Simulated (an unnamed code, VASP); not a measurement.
**One calculation of CdPtC2N2, two programs**

```
CELL_PARAMETERS angstrom
5.67125 -2.25056 -0.02798
5.67125 2.25056 -0.02798
-1.79799 0.00000 4.19924
ATOMIC_POSITIONS crystal
Cd 0.00000 0.00000 0.00000
Pt 0.50000 0.50000 0.50000
C 0.20309 0.20309 0.20282
C 0.79691 0.79691 0.79718
N 0.31508 0.31508 0.31523
N 0.68492 0.68492 0.68477
```

Alike in both runs: functional PBE; k mesh 8 × 8 × 6; occupations gaussian, width 0.02 eV; no spin polarisation.

The unnamed code relaxed the structure, and its values are those at the end. VASP's run is a single point on that final structure, the one shown.

```csv
,VASP,unnamed code
version,VASP 6.6.1,unnamed code
potentials or method,"VASP PAW PBE potentials, release 64 (Cd, Pt, C, N)","scalar-relativistic, plane waves, PAW"
plane-wave cutoff (eV),520,420
valence electrons in the cell,40,56
```

The unnamed code gave:

* gap on the k mesh at the Fermi level (eV): 0.79
* least direct gap on the mesh (eV): 0.83
* pressure (GPa): 0.0
* rms of the force components (eV/Å): 0.002

Question: Estimate VASP's values.

Answer: gap on the k mesh at the Fermi level (eV): 0.80; least direct gap on the mesh (eV): 0.84; pressure (GPa): 0.6; rms of the force components (eV/Å): 0.155.

One of these differences is far larger than is usual between the two programs; its cause wasn't traced. The functional is the same, so the differences come from potentials, cutoffs and numerics. VASP's potentials hold 40 valence electrons a cell and the unnamed code's 56, so a difference there can come from the potentials and not from the codes.

Spin-orbit coupling is off throughout. Noted on VASP's run: the standard files for N, O and F lose accuracy on very short bonds.

How long it took:

- unnamed code: 72 s of wall time on 1 thread of an Intel Xeon Platinum 8488C (Sapphire Rapids), started by `dft run input.yaml --threads 1 --pin off --max-ram 2560MiB --backend cpu --events-out ev --progress --plain --runs-dir out`.

Each time is that of a single run on a shared host, so it is rough. The unnamed code's time covers its whole relaxation, of 5 steps. The unnamed code was a development build. These times show the scale of the cost.
